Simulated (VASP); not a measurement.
# DyBe2F2 (P4/mmm) in VASP: notebook, part 2 of 2

VASP 6.6.1.

## 5. Single point, PBE

INCAR

```
SYSTEM = DyBe2F2
PREC = Accurate
ENCUT = 600
EDIFF = 1E-6
ISMEAR = 0
SIGMA = 0.1
LREAL = .False.
LASPH = .True.
NELM = 200
ALGO = Normal
ISIF = 2
LWAVE = .False.
LCHARG = .True.
GGA = PE
LELF = .True.
LVHAR = .True.
NBANDS = 22
GGA_COMPAT = .False.
LMAXMIX = 6
```

KPOINTS

```
Automatic mesh
0
Gamma
  10 10 10
  0 0 0
```

POSCAR

```
DyBe2F2
1.0
    3.9033038024      0.0000000000      0.0000000000
    0.0000000000      3.9033038024      0.0000000000
    0.0000000000      0.0000000000      4.3071124118
Dy Be F
1 2 2
Direct
    0.0000000000      0.0000000000      0.0000000000
    0.5000000000      0.5000000000      0.7771027727
    0.5000000000      0.5000000000      0.2228972273
    0.5000000000      0.0000000000      0.5000000000
    0.0000000000      0.5000000000      0.5000000000
```

Potentials or basis: VASP PAW PBE potentials, release 64 (Dy_3, Be, F), 4f in core.

Started as:

```bash
$ cat potpaw_PBE.64/Dy_3/POTCAR potpaw_PBE.64/Be/POTCAR potpaw_PBE.64/F/POTCAR > POTCAR
$ mpirun -np 1 vasp_std > vasp.out
```

OUTCAR:

```text
SYSTEM = DyBe2F2
   PREC = Accurate
   ENCUT = 600
   EDIFF = 1E-6
   ISMEAR = 0
   LREAL = .False.
   LASPH = .True.
   NELM = 200
   ISIF = 2
   GGA = PE

 ion  position               nearest neighbor table
   1  0.000  0.000  0.000-   2 2.92   3 2.92   2 2.92   3 2.92   2 2.92   3 2.92   2 2.92   3 2.92

   2  0.500  0.500  0.777-   3 1.92   3 2.39   1 2.92   1 2.92   1 2.92   1 2.92
   3  0.500  0.500  0.223-   2 1.92   2 2.39   1 2.92   1 2.92   1 2.92   1 2.92
   4  0.500  0.000  0.500-
   5  0.000  0.500  0.500-

  LATTYP: Found a simple tetragonal cell.
 ALAT       =     3.9033038024
[... 803 lines left out ...]
  -------------------------------------------------------------------------------------
  Total       -0.0480668     -0.0480668     -0.1570188      0.0000000      0.0000000     -0.0000000
  in kB       -1.1735587     -1.1735587     -3.8336398      0.0000000      0.0000000     -0.0000000
  external PRESSURE =      -2.0602524 kB  Pullay stress =       0.0000000 kB

 VOLUME and BASIS-vectors are now :
 -----------------------------------------------------------------------------
  energy-cutoff  :      600.00
  volume of cell :       65.62
      direct lattice vectors                 reciprocal lattice vectors
     3.903303802  0.000000000  0.000000000     0.256193228  0.000000000  0.000000000
     0.000000000  3.903303802  0.000000000     0.000000000  0.256193228  0.000000000
     0.000000000  0.000000000  4.307112412     0.000000000  0.000000000  0.232174112

 POSITION                                       TOTAL-FORCE (eV/Angst)
 -----------------------------------------------------------------------------------
      0.00000      0.00000      0.00000         0.000000      0.000000      0.000000
      1.95165      1.95165      3.34707         0.000000      0.000000     -0.039474
      1.95165      1.95165      0.96004         0.000000     -0.000000      0.039474
      1.95165      0.00000      2.15356         0.000000      0.000000      0.000000
      0.00000      1.95165      2.15356         0.000000      0.000000      0.000000
 -----------------------------------------------------------------------------------
    total drift:                                0.000000      0.000000     -0.000000

  FREE ENERGIE OF THE ION-ELECTRON SYSTEM (eV)
  ---------------------------------------------------
  free  energy   TOTEN  =       -20.1349173673 eV

  energy  without entropy=      -20.1134005067  energy(sigma->0) =      -20.12415894
```

Wall time 1.8 min (1 thread of AMD EPYC 9R45 (Zen 5), shared host); peak memory 0.31 GiB.

Results:

| Item | Value |
| --- | --- |
| Free energy | -20.1349 eV |
| Pressure | -0.2 GPa |
| Largest force | 0.039 eV/Å |
| Band gap on the k mesh | zero (an odd number of electrons rules out a gap without spin polarisation) |

Forces on the atoms (eV/Å):
```
Dy   0.000  0.000  0.000
Be   0.000  0.000 -0.039
Be   0.000  0.000  0.039
F    0.000  0.000  0.000
F    0.000  0.000  0.000
```

Stress tensor (GPa, compression positive):
```
-0.12  0.00  0.00
 0.00 -0.12  0.00
 0.00  0.00 -0.38
```

Levels at points of the mesh, in eV from the Fermi level:
```csv
k point,band 10,band 11,band 12,band 13,band 14,band 15,band 16,band 17
"(0.00, 0.00, 0.00)",-5.91,-5.91,-5.78,-0.65,0.13,1.49,1.84,1.84
"(0.50, 0.00, 0.00)",-6.96,-6.53,-3.26,-2.45,-0.13,1.52,1.80,1.84
"(0.50, 0.50, 0.00)",-5.83,-5.57,-3.85,-0.12,-0.12,2.39,2.39,2.67
"(0.00, 0.00, 0.50)",-5.95,-5.95,-3.83,-1.51,1.05,1.94,1.94,2.79
"(0.50, 0.00, 0.50)",-6.74,-6.71,-2.92,-0.96,-0.66,-0.07,3.03,3.20
"(0.50, 0.50, 0.50)",-5.82,-5.55,-4.58,0.43,0.43,1.53,1.53,2.43
```

Caveat: spin-orbit coupling is left out, which moves the levels of the heavy elements; the 4f electrons are frozen in the core, so they carry no moment and show no levels; an odd number of electrons without spin polarisation forces a metal; a magnetic or distorted state may lie lower; the run has no spin polarisation.

## 6. Relaxation of cell and atoms, PBE

INCAR

```
  PREC = Accurate
  ENCUT = 600
  EDIFF = 1E-7
  ISMEAR = 0
  SIGMA = 0.1
  LREAL = False
  LASPH = True
  NELM = 200
  ALGO = Normal
  ISIF = 3
  LWAVE = False
  LCHARG = False
  GGA = PE
  IBRION = 2
  NSW = 100
  EDIFFG = -0.01
  GGA_COMPAT = False
  NELMIN = 4
  LMAXMIX = 6
```

KPOINTS

```
regular mesh
0
Gamma
  10 10 10
```

POSCAR

```
DyBe2F2
1.0
    3.9019876103      0.0000000000      0.0000000000
    0.0000000000      3.9019876103      0.0000000000
    0.0000000000      0.0000000000      4.3034271923
Dy Be F
1 2 2
Direct
    0.0000000000      0.0000000000      0.0000000000
    0.5000000000      0.5000000000      0.7765067517
    0.5000000000      0.5000000000      0.2234932483
    0.5000000000      0.0000000000      0.5000000000
    0.0000000000      0.5000000000      0.5000000000
```

Potentials or basis: VASP PAW PBE potentials, release 64 (Dy_3, Be, F), 4f in core.

Started as:

```bash
$ cat potpaw_PBE.64/Dy_3/POTCAR potpaw_PBE.64/Be/POTCAR potpaw_PBE.64/F/POTCAR > POTCAR
$ mpirun -np 1 vasp_std > vasp.out
```

Wall time 3.5 min (1 thread of AMD EPYC 9R45 (Zen 5), shared host); peak memory 0.3 GiB.

Results (log left out):

* Free energy: -20.1352 eV
* Relaxed volume: 13.08 Å³/atom
* Relaxed cell: a = 3.903 Å, b = 3.903 Å, c = 4.294 Å, α = 90.00°, β = 90.00°, γ = 90.00°
* Space group after relaxing (to 0.1 Å): P4/mmm (No. 123)
* Energy gained by relaxing: 0.0 meV/atom
* Ionic steps: 4
* Pressure after relaxing: 0.0 GPa
* Largest force after relaxing: 0.005 eV/Å
* Band gap on the k mesh: zero (an odd number of electrons rules out a gap without spin polarisation)

Forces on the atoms (eV/Å):
```
Dy   0.000  0.000  0.000
Be   0.000  0.000 -0.005
Be   0.000  0.000  0.005
F    0.000  0.000  0.000
F    0.000  0.000  0.000
```

The path:
```tsv
step	energy change (eV)	largest force (eV/Å)	pressure (GPa)	volume (Å³)
1	0.0000	0.0037	-0.09	65.52
2	-0.0001	0.0122	-0.02	65.45
3	-0.0001	0.0174	0.03	65.41
4	-0.0002	0.0047	0.02	65.42
```

Final structure:
```cif
data_structure
_symmetry_space_group_name_H-M 'P 1'
_symmetry_Int_Tables_number 1
_cell_length_a 3.9033
_cell_length_b 3.9033
_cell_length_c 4.2939
_cell_angle_alpha 90.000
_cell_angle_beta 90.000
_cell_angle_gamma 90.000
_cell_volume 65.42
loop_
_atom_site_label
_atom_site_type_symbol
_atom_site_fract_x
_atom_site_fract_y
_atom_site_fract_z
_atom_site_occupancy
Dy1 Dy 0.00000 0.00000 0.00000 1
Be1 Be 0.50000 0.50000 0.77621 1
Be2 Be 0.50000 0.50000 0.22379 1
F1 F 0.50000 0.00000 0.50000 1
F2 F 0.00000 0.50000 0.50000 1
```

Levels at points of the mesh, in eV from the Fermi level:
```
           k point  band 11  band 12  band 13  band 14  band 15  band 16
(0.00, 0.00, 0.00)    -5.94    -5.78    -0.67     0.13     1.46     1.84
(0.50, 0.00, 0.00)    -6.56    -3.25    -2.44    -0.13     1.50     1.82
(0.50, 0.50, 0.00)    -5.61    -3.85    -0.12    -0.12     2.40     2.40
(0.00, 0.00, 0.50)    -5.99    -3.82    -1.53     1.06     1.95     1.95
(0.50, 0.00, 0.50)    -6.75    -2.91    -0.95    -0.66    -0.08     3.01
(0.50, 0.50, 0.50)    -5.58    -4.59     0.43     0.43     1.55     1.55
```

Caveat: spin-orbit coupling is left out, which moves the levels of the heavy elements; the 4f electrons are frozen in the core, so they carry no moment and show no levels; an odd number of electrons without spin polarisation forces a metal; a magnetic or distorted state may lie lower; the run has no spin polarisation. Spin polarisation is off, so any magnetic state and its effect on volume and gap are missing.

## 7. The runs side by side

```csv
task,cell,k mesh,gap on the mesh (eV),pressure (GPa),relaxed volume (Å³/atom),largest force (eV/Å)
single point,"a = 3.902, b = 3.902, c = 4.303 Å, 5 atoms, atomic positions A",6 × 6 × 4,none,-0.2,-,0.01
single point,"a = 3.705, b = 3.705, c = 5.087 Å, 5 atoms, atomic positions B",6 × 6 × 4,none,-2.5,-,1.15
relaxation of cell and atoms,"relaxed from a = 3.705, b = 3.705, c = 5.087 Å, 5 atoms, atomic positions B",6 × 6 × 4,none,0.1,13.06,-
single point,"a = 3.903, b = 3.903, c = 4.307 Å, 5 atoms, atomic positions C",10 × 10 × 10,none,-0.2,-,0.04
relaxation of cell and atoms,"relaxed from a = 3.902, b = 3.902, c = 4.303 Å, 5 atoms, atomic positions A",10 × 10 × 10,none,0.0,13.08,-
```

Alike in all rows: level PBE; potentials or basis VASP PAW PBE potentials, release 64 (Dy_3, Be, F), 4f in core; no spin polarisation; cutoff (eV) 600; smearing gaussian 0.1 eV.

Caveats: some runs use coarse meshes; spin-orbit coupling is left out, which moves the levels of the heavy elements; the 4f electrons are frozen in the core, so they carry no moment and show no levels; an odd number of electrons without spin polarisation forces a metal; a magnetic or distorted state may lie lower; the run has no spin polarisation; the stress differs along the axes, from -20 to 6 GPa (at least some runs); a cell axis changed by over 15 % at a fixed basis, so the end point is rough (at least some runs).

Total energies depend on the potentials used, so only differences within one code and one set of settings carry meaning.
